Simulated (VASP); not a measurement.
## Ag: relaxation of cell and atoms with PBE

The system is Ag.

```
CELL_PARAMETERS angstrom
2.94660 0.00000 0.00000
-1.47330 2.55183 0.00000
0.00000 0.00000 11.87288
ATOMIC_POSITIONS crystal
Ag 0.66667 0.33333 0.80040
Ag 0.00000 0.00000 0.00000
Ag 0.33333 0.66667 0.19960
Ag 0.66667 0.33333 0.39974
Ag 0.33333 0.66667 0.60026
```

- Program: VASP 6.6.1
- Task: relaxation of cell and atoms
- Functional: PBE
- Potentials or basis: VASP PAW PBE potentials, release 64 (Ag)
- Cutoff: 500 eV
- k mesh: 12 × 12 × 4
- Occupations: fermi-dirac, width 0.15 eV
- Spin: no spin polarisation
- Dipole correction: no
- Further INCAR settings: ALGO = Normal; EDIFF = 1e-07; IBRION = 2; EDIFFG = -0.001; NSW = 80; ISIF = 3

```yaml
Energy_gained_by_relaxing: 0.1 meV/atom
Ionic_steps: 6
Pressure_after_relaxing: 0.0 GPa
Band_gap_on_the_k_mesh: zero (an odd number of electrons rules out a gap without spin polarisation)
```

The path:
| step | energy change (eV) | largest force (eV/Å) | pressure (GPa) | volume (Å³) |
| --- | --- | --- | --- | --- |
| 1 | 0.0000 | 0.0021 | 0.01 | 89.28 |
| 2 | -0.0004 | 0.0014 | -0.01 | 89.29 |
| 3 | -0.0005 | 0.0008 | -0.03 | 89.31 |
| 4 | -0.0005 | 0.0006 | -0.04 | 89.32 |
| 5 | -0.0005 | 0.0005 | 0.03 | 89.25 |
| 6 | -0.0005 | 0.0005 | 0.00 | 89.28 |

Final structure:
```
CELL_PARAMETERS angstrom
2.94107 0.00000 0.00000
-1.47053 2.54704 0.00000
0.00000 0.00000 11.91784
ATOMIC_POSITIONS crystal
Ag 0.66667 0.33333 0.80038
Ag 0.00000 0.00000 0.00000
Ag 0.33333 0.66667 0.19962
Ag 0.66667 0.33333 0.39973
Ag 0.33333 0.66667 0.60027
```

Levels at points of the mesh, in eV from the Fermi level:
```tsv
k point	band 25	band 26	band 27	band 28	band 29	band 30	band 31	band 32
(0.00, 0.00, 0.00)	-3.15	-3.15	-3.05	-3.05	-1.77	-1.77	5.49	5.53
(0.50, 0.00, 0.00)	-2.80	0.00	0.24	1.10	1.11	1.52	3.56	5.23
(0.00, 0.00, 0.50)	-3.37	-3.33	-3.33	-3.00	-3.00	-0.22	3.45	9.04
(0.50, 0.00, 0.50)	-2.83	-0.12	0.63	0.68	1.36	1.47	3.83	4.40
```

Wall time 16 min on 1 thread of Oxide Virtual Turin-like Processor, on a shared host, peak memory 0.28 GiB.
